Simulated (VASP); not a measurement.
Write the native input for VASP 6.6.1 that does the following.

```yaml
Task: relaxation of cell and atoms
Functional: r2SCAN
Potentials_or_basis: VASP PAW PBE potentials, release 64 (Rh_pv)
Cutoff: 600 eV
k_mesh: 14 × 14 × 9
Occupations: fermi-dirac, width 0.1 eV
Spin: no spin polarisation
Dipole_correction: no
Further_INCAR_settings: ALGO = Normal; EDIFF = 1e-06; ISYM = 0; IBRION = 2; EDIFFG = -0.01; NSW = 80; ISIF = 3
```

Rh:

```
Rh
1.0
    -2.36469    2.36469    1.29112
     2.36469   -2.36469    1.29112
     2.36469    2.36469   -1.29112
Rh
2
Direct
  0.00000 0.00000 0.00000
  0.75000 0.25000 0.50000
```

One way to write it, as run:

POSCAR

```
Rh
1.0
   -2.3646850272      2.3646850272      1.2911180249
    2.3646850272     -2.3646850272      1.2911180249
    2.3646850272      2.3646850272     -1.2911180249
Rh
2
Direct
    0.0000000000      0.0000000000      0.0000000000
    0.7500000000      0.2500000000      0.5000000000
```

INCAR.step1

```
SYSTEM = Rh
ALGO = Normal
EDIFF = 1E-4
ENCUT = 600
GGA = PE
ISMEAR = -1
ISYM = 0
KPAR = 4
LASPH = .TRUE.
LCHARG = .FALSE.
LREAL = .FALSE.
LWAVE = .TRUE.
NELM = 100
PREC = Accurate
SIGMA = 0.1
```

INCAR.step2

```
SYSTEM = Rh
ALGO = Normal
EDIFF = 1E-6
EDIFFG = -0.01
ENCUT = 600
IBRION = 2
ISIF = 3
ISMEAR = -1
ISTART = 1
ISYM = 0
KPAR = 4
LASPH = .TRUE.
LCHARG = .FALSE.
LMIXTAU = .TRUE.
LREAL = .FALSE.
LWAVE = .FALSE.
METAGGA = R2SCAN
NELM = 100
NSW = 80
PREC = Accurate
SIGMA = 0.1
```

KPOINTS

```
k-points
0
G
  14 14 9
  0 0 0
```

Potentials or basis: VASP PAW PBE potentials, release 64 (Rh_pv).

Launch:

```console
$ cat potpaw_PBE.64/Rh_pv/POTCAR > POTCAR
$ cp INCAR.step1 INCAR
$ mpirun -np 4 vasp_std > vasp.out
$ cp INCAR.step2 INCAR
$ mpirun -np 4 vasp_std > vasp.out
```

Results of the run:

The relaxed volume is 15.31 Å³/atom and the relaxed cell is a = 3.625 Å, b = 3.625 Å, c = 3.626 Å, α = 98.01°, β = 98.01°, γ = 136.16°. The space group after relaxing (to 0.1 Å) is I4_1/amd (No. 141). The energy gained by relaxing is 51.1 meV/atom, the ionic steps are 9 and the pressure after relaxing is 0.0 GPa. The band gap on the k mesh is zero (bands 15 and 16 overlap by 2.11 eV).

Caveat: the PAW data sets were made with another functional, which shifts forces and pressure a little.

Wall time 38 min on 4 MPI ranks on Intel(R) Xeon(R) 6975P-C (Granite Rapids), with other jobs on the host, peak memory 0.57 GiB a rank.
